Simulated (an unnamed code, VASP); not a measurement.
# Li: VASP beside the unnamed code

```
Li
1.0
     1.51885    0.87691    7.43339
    -1.51885    0.87691    7.43339
     0.00000   -1.75381    7.43339
Li
3
Direct
  0.00000 0.00000 0.00000
  0.22200 0.22200 0.22200
  0.77800 0.77800 0.77800
```

Change from the starting cell: volume scaled by 0.94, PAW files.

Alike in both runs: task electric field gradients; functional LDA; k mesh 12 × 12 × 12; occupations fermi-dirac, width 0.08 eV; no spin polarisation.

```csv
,VASP,unnamed code
version,VASP 6.6.1,unnamed code
potentials or method,"VASP PAW LDA potentials, release 64 (Li_sv)","PAW with the unnamed code's default frozen-core files, scalar-relativistic"
plane-wave cutoff (eV),520,420
valence electrons in the cell,9,9
```

```csv
,VASP,unnamed code,unnamed code less VASP
rms of the force components (eV/Å),0.005,0.005,-0.0001
```

LDA's correlation is that of Perdew and Zunger in VASP and of Perdew and Wang (1992) in the unnamed code. Atom by atom the forces differ by 0.000 eV/Å (rms over components).

Noted on VASP's run: the cutoff is under 1.25 times that of the potentials, so the pressure is a little rough.

Time and hardware:

|  | VASP | unnamed code |
| --- | --- | --- |
| wall time | not given | 4.3 s |
| run on | 1 core | 1 thread |
| processor | Intel Xeon 8259CL | Arm Neoverse V2 |
| launch command | `mpirun -np 1 vasp_std > vasp.out` | `dft run input.yaml --threads 1 --pin off --max-ram 4096MiB --backend cpu --events-out ev --progress --plain --runs-dir out` |

Each run was timed once on a host shared with other jobs, which can slow it. A time includes anything else that the run computed. The unnamed code was a development build.
